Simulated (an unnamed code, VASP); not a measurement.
Sb2Pt in VASP and in the unnamed code

```
CELL_PARAMETERS angstrom
4.01919 0.00000 0.00000
-2.00960 3.48072 0.00000
0.00000 0.00000 5.27888
ATOMIC_POSITIONS crystal
Sb 0.66667 0.33333 0.73511
Sb 0.33333 0.66667 0.26489
Pt 0.00000 0.00000 0.00000
```

Change from the starting cell: species swapped into the Te2Pt type (P-3m1, No. 164).

Alike in both runs: functional PBE; k mesh 12 × 12 × 8; occupations gaussian, width 0.1 eV; no spin polarisation.

The unnamed code relaxed the structure, and its values are those at the end. VASP's run is a single point on that final structure, the one shown.

```csv
,VASP,unnamed code
version,VASP 6.6.1,unnamed code
potentials or method,"VASP PAW PBE potentials, release 64 (Sb, Pt)","scalar-relativistic, plane waves, PAW"
plane-wave cutoff (eV),520,420
valence electrons in the cell,20,48
```

|  | VASP | unnamed code | unnamed code less VASP |
| --- | --- | --- | --- |
| gap on the k mesh at the Fermi level (eV) | none | none | - |
| pressure (GPa) | -0.3 | 0.0 | +0.30 |
| rms of the force components (eV/Å) | 0.011 | 0.001 | -0.0096 |

A gap of «none» marks a metal or a gap that the smearing closes. The functional is the same, so the differences come from potentials, cutoffs and numerics. VASP's potentials hold 20 valence electrons a cell and the unnamed code's 48, so a difference there can come from the potentials and not from the codes.

Neither program's run includes spin-orbit coupling.

Cost of the runs:

|  | VASP | unnamed code |
| --- | --- | --- |
| wall time | not given | 59 s |
| run on | 1 core | 1 thread |
| processor | Intel Xeon 6975P-C (Granite Rapids) | Arm Neoverse V2 |
| launch command | `mpirun -np 1 vasp_std > vasp.out` | `dft run input.yaml --threads 1 --pin off --max-ram 2560MiB --backend cpu --events-out ev --progress --plain --runs-dir out` |

Each time is that of a single run on a host shared with other jobs, which can slow it. The unnamed code's time covers its whole relaxation, of 5 steps. The unnamed code was a development build.
